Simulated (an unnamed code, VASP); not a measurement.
**Two plane-wave programs on ZnO**

```
Zn O
1.0
     3.23529    0.00000    0.00000
    -1.61765    2.80184    0.00000
     0.00000    0.00000    5.21143
Zn O
2 2
Cartesian
  0.0000 1.8679 -0.0121
  1.6176 0.9339 2.5937
  0.0000 1.8679 1.9663
  1.6176 0.9339 4.5721
```

Alike in both runs: functional r2SCAN; k mesh 6 × 6 × 4; occupations gaussian, width 0.1 eV; no spin polarisation.

The unnamed code relaxed the structure, and its values are those at the end. VASP's run is a single point on that final structure, the one shown.

|  | VASP | unnamed code |
| --- | --- | --- |
| version | VASP 6.6.1 | unnamed code |
| potentials or method | VASP PAW PBE potentials, release 64 (Zn, O_h) | scalar-relativistic, plane waves, PAW |
| plane-wave cutoff (eV) | 1480 | 500 |
| valence electrons in the cell | 36 | 36 |

|  | VASP | unnamed code | unnamed code less VASP |
| --- | --- | --- | --- |
| gap on the k mesh at the Fermi level (eV) | 1.24 | 1.24 | 0.000 |
| least direct gap on the mesh (eV) | 1.24 | 1.24 | 0.000 |
| pressure (GPa) | 1.0 | 0.0 | -1.05 |

VASP's potentials were made for PBE, not for r2SCAN. The functional is the same, so the differences come from potentials, cutoffs and numerics.

Time and hardware:

|  | unnamed code | VASP |
| --- | --- | --- |
| wall time | 47 s | not given |
| run on | 1 thread | 1 core |
| processor | AMD EPYC 7R43 (Zen 3) | Intel Xeon Platinum 8259CL (Skylake/Cascade Lake) |
| launch command | `dft run input.yaml --threads 1 --pin off --max-ram 2560MiB --backend cpu --events-out ev --progress --plain --runs-dir out` | `mpirun -np 1 vasp_std > vasp.out` |

Each run was timed once on a host shared with other jobs, which can slow it. The unnamed code's time covers its whole relaxation, of 6 steps. The unnamed code was a development build. These times show the scale of the cost.
